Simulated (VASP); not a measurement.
# Be3Cd2O3 (P3m1) in VASP: notebook

Runs on Be3Cd2O3. Level: PBE. Tasks: relaxation of shape and atoms at fixed volume, relaxation of cell and atoms.

All numbers are computed with VASP 6.6.1; they aren't measurements. Logs are shortened: lines on timing, memory, paths and dates and some standing lists are left out, and cuts for length are marked.

## 1. The cell of the first run

Symmetry: P3m1, No. 156, trigonal system. Conventional cell: a = 2.779 Å, b = 2.779 Å, c = 17.529 Å, α = 90.00°, β = 90.00°, γ = 120.00°. Be (site symmetry 3m) has 3 O at 1.60 Å within 2.1 Å. Within 2.1 Å of Be (site symmetry 3m) lie 3 O at 1.60 Å. Within 2.1 Å of Be (site symmetry 3m) lie 3 O at 1.60 Å. Cd (site symmetry 3m) has 9 Cd at 2.78 to 3.65 Å within 3.7 Å. Cd (site symmetry 3m) has 9 Cd at 2.78 to 3.65 Å within 3.7 Å. Within 2.1 Å of O (site symmetry 3m) lie 3 Be at 1.60 Å. O (site symmetry 3m) has 3 Be at 1.60 Å within 2.1 Å. O (site symmetry 3m) has 3 Be at 1.60 Å within 2.1 Å.

## 2. Relaxation of shape and atoms at fixed volume, PBE (14.65 Å³/atom)

The input, INCAR:

```
PREC = Accurate ; ENCUT = 600
EDIFF = 1E-7 ; ISMEAR = 0
SIGMA = 0.1 ; LREAL = False
LASPH = True ; NELM = 120
ALGO = Normal ; ISIF = 4
LWAVE = False ; LCHARG = False
GGA = PE ; IBRION = 2
NSW = 50 ; EDIFFG = -0.01
GGA_COMPAT = False ; NELMIN = 4
```

The input, KPOINTS:

```
regular mesh
0
Gamma
  12 12 2
```

The input, POSCAR:

```
Be3Cd2O3
1.0
    2.7787696818      0.0000000000      0.0000000000
   -1.3893848409      2.4064851357      0.0000000000
    0.0000000000      0.0000000000     17.5294004358
Be Cd O
3 2 3
Direct
    0.0000000000      0.0000000000      0.3404196488
    0.3333333333      0.6666666667      0.1862486500
    0.0000000000      0.0000000000      0.0317240518
    0.0000000000      0.0000000000      0.5964754637
    0.6666666667      0.3333333333      0.7836266294
    0.0000000000      0.0000000000      0.1862013311
    0.3333333333      0.6666666667      0.0303998662
    0.3333333333      0.6666666667      0.3418043591
```

Potentials or basis: VASP PAW PBE potentials, release 64 (Be, Cd, O).

Started as:

```bash
cat potpaw_PBE.64/Be/POTCAR potpaw_PBE.64/Cd/POTCAR potpaw_PBE.64/O/POTCAR > POTCAR
mpirun -np 1 vasp_std > vasp.out
```

OUTCAR:

```text
PREC = Accurate
   ENCUT = 600
   EDIFF = 1E-7
   ISMEAR = 0
   LREAL = False
   LASPH = True
   NELM = 120
   ISIF = 4
   GGA = PE
   IBRION = 2
   NSW = 50
   EDIFFG = -0.01
   NELMIN = 4

 ion  position               nearest neighbor table
   1  0.000  0.000  0.340-   8 1.60   8 1.60   8 1.60
   2  0.333  0.667  0.186-   6 1.60   6 1.60   6 1.60
   3  0.000  0.000  0.032-   7 1.60   7 1.60   7 1.60
   4  0.000  0.000  0.596-   5 3.65   5 3.65   5 3.65
   5  0.667  0.333  0.784-   4 3.65   4 3.65   4 3.65
   6  0.000  0.000  0.186-   2 1.60   2 1.60   2 1.60
   7  0.333  0.667  0.030-   3 1.60   3 1.60   3 1.60
   8  0.333  0.667  0.342-   1 1.60   1 1.60   1 1.60

  LATTYP: Found a hexagonal cell.
 ALAT       =     2.7787696818
 C/A-ratio  =     6.3083315435

  Lattice vectors:

 A1 = (   2.7787696818,   0.0000000000,   0.0000000000)
 A2 = (  -1.3893848409,   2.4064851357,   0.0000000000)
 A3 = (   0.0000000000,   0.0000000000,  17.5294004358)

Analysis of symmetry for initial positions (statically):
=====================================================================
 Subroutine PRICEL returns:
 Original cell was already a primitive cell.

 Routine SETGRP: Setting up the symmetry group for a
 hexagonal supercell.

 Subroutine GETGRP returns: Found  6 space group operations
 (whereof  6 operations were pure point group operations)
 out of a pool of 24 trial point group operations.

The static configuration has the point symmetry C_3v.

Analysis of symmetry for dynamics (positions and initial velocities):
=====================================================================
 Subroutine PRICEL returns:
 Original cell was already a primitive cell.

 Routine SETGRP: Setting up the symmetry group for a
 hexagonal supercell.

 Subroutine GETGRP returns: Found  6 space group operations
 (whereof  6 operations were pure point group operations)
 out of a pool of 24 trial point group operations.

The dynamic configuration has the point symmetry C_3v.

 Subroutine INISYM returns: Found  6 space group operations
 (whereof  6 operations are pure point group operations),
 and found     1 'primitive' translations

----------------------------------------------------------------------------------------

                                     Primitive cell

[... 123 lines left out ...]
  volume/ion in A,a.u.               =      14.65        98.88
  Fermi-wavevector in a.u.,A,eV,Ry     =   1.215685  2.297311 20.107907  1.477889
  Thomas-Fermi vector in A             =   2.351064
   LORBIT       =      0    0 simple, 1 ext, 2 COOP (PROOUT), +10 PAW based schemes
   GGA     = PE    functional components
   LHFCALC =     F    Hartree Fock is set to
   AEXX    =    0.0000 exact exchange contribution
   IVDW    =     0    specifies the selected vdW correction
   LEPSILON=     F    determine dielectric tensor
   LRPA    =     F    only Hartree local field effects (RPA)
 conjugate gradient relaxation of ions
 non-spin polarized calculation
 Gauss-broadening in eV      SIGMA  =   0.10
  energy-cutoff  :      600.00
  volume of cell :      117.22
 maximum number of plane-waves:      3983
 NGX is ok and might be reduce to    24

--------------------------------------- Ionic step        1  -------------------------------------------

 number of electron      48.0000011 magnetization

 Free energy of the ion-electron system (eV)
  ---------------------------------------------------
  ext. energy  EPLUGINS =         0.00000000
  ---------------------------------------------------
  free energy    TOTEN  =       -42.89268538 eV

  energy without entropy =      -42.88609816  energy(sigma->0) =      -42.88939177

------------------------ aborting loop because EDIFF is reached ----------------------------------------

  FORCE on cell =-STRESS in cart. coord.  units (eV):
  Direction    XX          YY          ZZ          XY          YZ          ZX
  --------------------------------------------------------------------------------------
  -------------------------------------------------------------------------------------
  Total       -2.6838995     -2.6838995     -0.4088114      0.0000000      0.0000000     -0.0000000
  in kB      -36.6837764    -36.6837764     -5.5876706      0.0000000      0.0000000     -0.0000000
  external PRESSURE =     -26.3184078 kB  Pullay stress =       0.0000000 kB
[... 107 lines left out ...]
  FREE ENERGIE OF THE ION-ELECTRON SYSTEM (eV)
  ---------------------------------------------------
  free  energy   TOTEN  =       -42.9128350292 eV

  energy  without entropy=      -42.9075407571  energy(sigma->0) =      -42.91018789

[... ionic steps 4 to 10 ...]

--------------------------------------- Ionic step       11  -------------------------------------------

 number of electron      47.9999998 magnetization

------------------------ aborting loop because EDIFF is reached ----------------------------------------
[... 79 lines left out ...]
--------------------------------------- Ionic step       13  -------------------------------------------

 number of electron      47.9999998 magnetization

 Free energy of the ion-electron system (eV)
  ---------------------------------------------------
  ext. energy  EPLUGINS =         0.00000000
  ---------------------------------------------------
  free energy    TOTEN  =       -42.91504923 eV

  energy without entropy =      -42.90965262  energy(sigma->0) =      -42.91235092

 E-fermi :   2.1534     XC(G=0):  -9.1100

 val. band max:        2.0701832700   @ k =   0.4167   0.1667   0.0000
 cond. band min:       2.1883153002   @ k =   0.3333   0.2500   0.5000
 fundamental gap:      0.1181320302
 Fermi energy:         2.1534069106

 k-point     1 :       0.0000    0.0000    0.0000
  band No.  band energies     occupation
      1     -17.8844      2.00000
      2     -17.5781      2.00000
      3     -17.4250      2.00000
      4      -8.2018      2.00000
      5      -8.1751      2.00000
      6      -7.2375      2.00000
[... 757 lines left out ...]
     28       7.7420      0.00000
     29       8.0464      0.00000

 [... further k-points ...]

------------------------ aborting loop because EDIFF is reached ----------------------------------------

  FORCE on cell =-STRESS in cart. coord.  units (eV):
  Direction    XX          YY          ZZ          XY          YZ          ZX
  --------------------------------------------------------------------------------------
  -------------------------------------------------------------------------------------
  Total       -0.2261518     -0.2261518     -0.2245892      0.0000000      0.0000000      0.0000000
  in kB       -3.0910635     -3.0910635     -3.0697053      0.0000000      0.0000000      0.0000000
  external PRESSURE =      -3.0839441 kB  Pullay stress =       0.0000000 kB
[... 23 lines left out ...]
  FREE ENERGIE OF THE ION-ELECTRON SYSTEM (eV)
  ---------------------------------------------------
  free  energy   TOTEN  =       -42.9150492277 eV

  energy  without entropy=      -42.9096526216  energy(sigma->0) =      -42.91235092

 reached required accuracy - stopping structural energy minimisation
```

OSZICAR:

```text
N       E                     dE             d eps       ncg     rms          rms(c)
DAV:   1     0.390743094897E+03    0.39074E+03   -0.26301E+04  2204   0.173E+03
DAV:   2    -0.152552570528E+02   -0.40600E+03   -0.38392E+03  2504   0.409E+02
DAV:   3    -0.475013609194E+02   -0.32246E+02   -0.31984E+02  2696   0.123E+02
DAV:   4    -0.480317687342E+02   -0.53041E+00   -0.52520E+00  2505   0.164E+01
[... 117 lines left out ...]
DAV:   1    -0.429150509596E+02   -0.15738E-04   -0.53850E-03  2204   0.393E-01    0.125E-02
DAV:   2    -0.429150508719E+02    0.87680E-07   -0.30991E-05  2559   0.366E-02    0.693E-03
DAV:   3    -0.429150495943E+02    0.12777E-05   -0.17418E-06  2554   0.942E-03    0.317E-03
DAV:   4    -0.429150492712E+02    0.32307E-06   -0.50920E-07  2536   0.511E-03    0.129E-03
DAV:   5    -0.429150492277E+02    0.43466E-07   -0.69184E-08  1769   0.210E-03
  13 F= -.42915049E+02 E0= -.42912351E+02  d E =-.140364E-04
```

Wall time 29 min (1 thread of Oxide Virtual Turin-like, shared host); peak memory 0.34 GiB.

Results:

| Quantity | Value |
| --- | --- |
| Free energy | -42.9150 eV |
| Energy gained by relaxing | 2.8 meV/atom |
| Ionic steps | 13 |
| Pressure after relaxing | -0.3 GPa |
| Largest force after relaxing | 0.007 eV/Å |
| Band gap on the k mesh | zero (bands 24 and 25 overlap by 4.36 eV) |

Forces in eV/Å, atoms in the order of the input:
```
Be   0.000  0.000 -0.006
Be   0.000  0.000  0.000
Be   0.000  0.000  0.007
Cd   0.000  0.000 -0.002
Cd   0.000  0.000  0.003
O    0.000  0.000  0.000
O    0.000  0.000  0.006
O    0.000  0.000 -0.006
```

Step by step:
```csv
step,energy change (eV),largest force (eV/Å),pressure (GPa),volume (Å³)
1,0.0000,0.0324,-2.63,117.22
2,-0.0156,0.0350,-1.54,117.22
3,-0.0201,0.0474,-0.59,117.22
4,-0.0202,0.0481,-0.54,117.22
5,-0.0205,0.0450,-0.52,117.22
6,-0.0208,0.0565,-0.48,117.22
7,-0.0210,0.0541,-0.47,117.22
8,-0.0214,0.0464,-0.44,117.22
9,-0.0221,0.0309,-0.39,117.22
10,-0.0222,0.0159,-0.27,117.22
11,-0.0223,0.0123,-0.32,117.22
12,-0.0223,0.0116,-0.32,117.22
13,-0.0224,0.0066,-0.31,117.22
```

Final structure:
```
CELL_PARAMETERS angstrom
2.75363 0.00000 0.00000
-1.37681 2.38471 0.00000
0.00000 0.00000 17.85097
ATOMIC_POSITIONS crystal
Be 0.00000 0.00000 0.34006
Be 0.33333 0.66667 0.18623
Be 0.00000 0.00000 0.03210
Cd 0.00000 0.00000 0.59892
Cd 0.66667 0.33333 0.78121
O 0.00000 0.00000 0.18621
O 0.33333 0.66667 0.03099
O 0.33333 0.66667 0.34120
```

## 3. Relaxation of shape and atoms at fixed volume, PBE (15.08 Å³/atom)

This run uses another cell than the first one, of 15.08 Å³/atom.

The input, INCAR:

```
ALGO = Normal
EDIFF = 1E-7
EDIFFG = -0.01
ENCUT = 600
GGA = PE
GGA_COMPAT = False
IBRION = 2
ISIF = 4
ISMEAR = 0
LASPH = True
LCHARG = False
LREAL = False
LWAVE = False
NELM = 120
NELMIN = 4
NSW = 50
PREC = Accurate
SIGMA = 0.1
```

The input, KPOINTS:

```
k-points
0
Gamma
  12 12 2
```

The input, POSCAR:

```
Be3Cd2O3
1.0
    2.7779755343      0.0000000000      0.0000000000
   -1.3889877671      2.4057973838      0.0000000000
    0.0000000000      0.0000000000     18.0502812408
Be Cd O
3 2 3
Direct
    0.0000000000      0.0000000000      0.3361682911
    0.3333333333      0.6666666667      0.1861610871
    0.0000000000      0.0000000000      0.0359139869
    0.0000000000      0.0000000000      0.5992808250
    0.6666666667      0.3333333333      0.7811304811
    0.0000000000      0.0000000000      0.1861400330
    0.3333333333      0.6666666667      0.0345830967
    0.3333333333      0.6666666667      0.3375221991
```

Potentials or basis: VASP PAW PBE potentials, release 64 (Be, Cd, O).

Started as:

```bash
cat potpaw_PBE.64/Be/POTCAR potpaw_PBE.64/Cd/POTCAR potpaw_PBE.64/O/POTCAR > POTCAR
mpirun -np 1 vasp_std > vasp.out
```

Run time: 25 min. Hardware: 1 thread of Oxide Virtual Turin-like, shared host; peak memory 0.34 GiB.

The run converged. Its results:

```yaml
Free_energy: -42.9143 eV
Energy_gained_by_relaxing: 2.6 meV/atom
Ionic_steps: 12
Pressure_after_relaxing: -0.3 GPa
Largest_force_after_relaxing: 0.009 eV/Å
Band_gap_on_the_k_mesh: zero (bands 24 and 25 overlap by 4.37 eV)
```

Forces on the atoms (eV/Å):
```
Be   0.000  0.000 -0.003
Be   0.000  0.000  0.000
Be   0.000  0.000  0.002
Cd   0.000  0.000 -0.004
Cd   0.000  0.000  0.004
O    0.000  0.000  0.000
O    0.000  0.000  0.009
O    0.000  0.000 -0.009
```

The path:
| step | energy change (eV) | largest force (eV/Å) | pressure (GPa) | volume (Å³) |
| --- | --- | --- | --- | --- |
| 1 | 0.0000 | 0.0306 | -2.52 | 120.63 |
| 2 | -0.0145 | 0.0338 | -1.50 | 120.63 |
| 3 | -0.0187 | 0.0459 | -0.60 | 120.63 |
| 4 | -0.0187 | 0.0465 | -0.55 | 120.63 |
| 5 | -0.0190 | 0.0435 | -0.54 | 120.63 |
| 6 | -0.0193 | 0.0435 | -0.51 | 120.63 |
| 7 | -0.0195 | 0.0385 | -0.50 | 120.63 |
| 8 | -0.0200 | 0.0279 | -0.47 | 120.63 |
| 9 | -0.0206 | 0.0219 | -0.42 | 120.63 |
| 10 | -0.0207 | 0.0352 | -0.39 | 120.63 |
| 11 | -0.0208 | 0.0123 | -0.35 | 120.63 |
| 12 | -0.0208 | 0.0091 | -0.35 | 120.63 |

Final structure:
```cif
data_structure
_symmetry_space_group_name_H-M 'P 1'
_symmetry_Int_Tables_number 1
_cell_length_a 2.7539
_cell_length_b 2.7539
_cell_length_c 18.3668
_cell_angle_alpha 90.000
_cell_angle_beta 90.000
_cell_angle_gamma 120.000
_cell_volume 120.63
loop_
_atom_site_label
_atom_site_type_symbol
_atom_site_fract_x
_atom_site_fract_y
_atom_site_fract_z
_atom_site_occupancy
Be1 Be 0.00000 0.00000 0.33580 1
Be2 Be 0.33333 0.66667 0.18617 1
Be3 Be 0.00000 0.00000 0.03626 1
Cd1 Cd 0.00000 0.00000 0.60165 1
Cd2 Cd 0.66667 0.33333 0.77879 1
O1 O 0.00000 0.00000 0.18616 1
O2 O 0.33333 0.66667 0.03514 1
O3 O 0.33333 0.66667 0.33694 1
```

Levels at points of the mesh, in eV from the Fermi level:
```csv
k point,band 22,band 23,band 24,band 25,band 26,band 27
"(0.00, 0.00, 0.00)",-3.47,-3.45,-3.45,-1.99,1.27,2.74
"(0.50, 0.00, 0.00)",-2.97,-1.16,-0.71,1.48,2.21,4.63
"(0.00, 0.00, 0.50)",-3.47,-3.45,-3.45,-1.97,1.20,3.14
"(0.50, 0.00, 0.50)",-2.97,-1.16,-0.71,1.48,2.21,4.65
```

## 4. Relaxation of shape and atoms at fixed volume, PBE (15.65 Å³/atom)

This run uses another cell than the first one, of 15.65 Å³/atom.

The input, INCAR:

```
SYSTEM = Be3Cd2O3
PREC = Accurate
ENCUT = 600
EDIFF = 1E-7
ISMEAR = 0
SIGMA = 0.1
LREAL = .False.
LASPH = .True.
NELM = 120
ALGO = Normal
ISIF = 4
LWAVE = .False.
LCHARG = .False.
GGA = PE
IBRION = 2
NSW = 50
EDIFFG = -0.01
GGA_COMPAT = .False.
NELMIN = 4
```

The input, KPOINTS:

```
regular mesh
0
Gamma
  12 12 2
  0 0 0
```

The input, POSCAR:

```
Be3Cd2O3
1.0
    2.7877779232      0.0000000000      0.0000000000
   -1.3938889616      2.4142865016      0.0000000000
    0.0000000000      0.0000000000     18.5999285963
Be Cd O
3 2 3
Direct
    0.0000000000      0.0000000000      0.3295978026
    0.3333333333      0.6666666667      0.1860841742
    0.0000000000      0.0000000000      0.0422792949
    0.0000000000      0.0000000000      0.6020574663
    0.6666666667      0.3333333333      0.7789154476
    0.0000000000      0.0000000000      0.1860650212
    0.3333333333      0.6666666667      0.0408362251
    0.3333333333      0.6666666667      0.3310645682
```

Started as:

```bash
cat potpaw_PBE.64/Be/POTCAR potpaw_PBE.64/Cd/POTCAR potpaw_PBE.64/O/POTCAR > POTCAR
mpirun -np 1 vasp_std > vasp.out
```

Run time: 26 min. Hardware: 1 thread of Oxide Virtual Turin-like, shared host; peak memory 0.36 GiB.

Results (log left out):

```yaml
Free_energy: -42.9134 eV
Energy_gained_by_relaxing: 4.9 meV/atom
Ionic_steps: 14
Pressure_after_relaxing: -0.3 GPa
Largest_force_after_relaxing: 0.009 eV/Å
Band_gap_on_the_k_mesh: zero (bands 24 and 25 overlap by 4.37 eV)
```

Forces on the atoms (eV/Å):
```
Be   0.000  0.000 -0.001
Be   0.000  0.000  0.000
Be   0.000  0.000  0.001
Cd   0.000  0.000 -0.002
Cd   0.000  0.000  0.002
O    0.000  0.000  0.000
O    0.000  0.000  0.009
O    0.000  0.000 -0.009
```

Step by step:
```
step  energy change (eV)  largest force (eV/Å)  pressure (GPa)  volume (Å³)
   1              0.0000                0.0353           -3.19       125.19
   2             -0.0268                0.0442           -1.89       125.19
   3             -0.0352                0.0603           -0.65       125.19
   4             -0.0352                0.0609           -0.59       125.19
   5             -0.0358                0.0573           -0.57       125.19
   6             -0.0361                0.0579           -0.53       125.19
   7             -0.0364                0.0552           -0.52       125.19
   8             -0.0373                0.0467           -0.49       125.19
   9             -0.0385                0.0295           -0.41       125.19
  10             -0.0382                0.0324           -0.26       125.19
  11             -0.0389                0.0152           -0.36       125.19
  12             -0.0389                0.0142           -0.35       125.19
  13             -0.0389                0.0134           -0.35       125.19
  14             -0.0389                0.0091           -0.31       125.19
```

Final structure:
```
Be Cd O
1.0
     2.75400    0.00000    0.00000
    -1.37700    2.38504    0.00000
     0.00000    0.00000   19.05896
Be Cd O
3 2 3
Direct
  0.00000 0.00000 0.32932
  0.33333 0.66667 0.18609
  0.00000 0.00000 0.04254
  0.00000 0.00000 0.60507
  0.66667 0.33333 0.77592
  0.00000 0.00000 0.18607
  0.33333 0.66667 0.04139
  0.33333 0.66667 0.33049
```

Levels at points of the mesh, in eV from the Fermi level:
```
           k point  band 20  band 21  band 22  band 23  band 24  band 25  band 26  band 27  band 28  band 29
(0.00, 0.00, 0.00)    -3.65    -3.47    -3.47    -3.44    -3.44    -1.99     1.25     2.66     3.95     4.65
(0.50, 0.00, 0.00)    -3.88    -3.22    -2.97    -1.16    -0.71     1.48     2.21     4.69     5.19     5.41
(0.00, 0.00, 0.50)    -3.65    -3.47    -3.47    -3.44    -3.44    -1.99     1.20     3.02     3.35     5.18
(0.50, 0.00, 0.50)    -3.88    -3.22    -2.97    -1.16    -0.71     1.48     2.21     4.70     5.24     5.30
```

[end of part 1 of 2]

The gap in the log of VASP goes by the Fermi energy; the results here count the filled bands.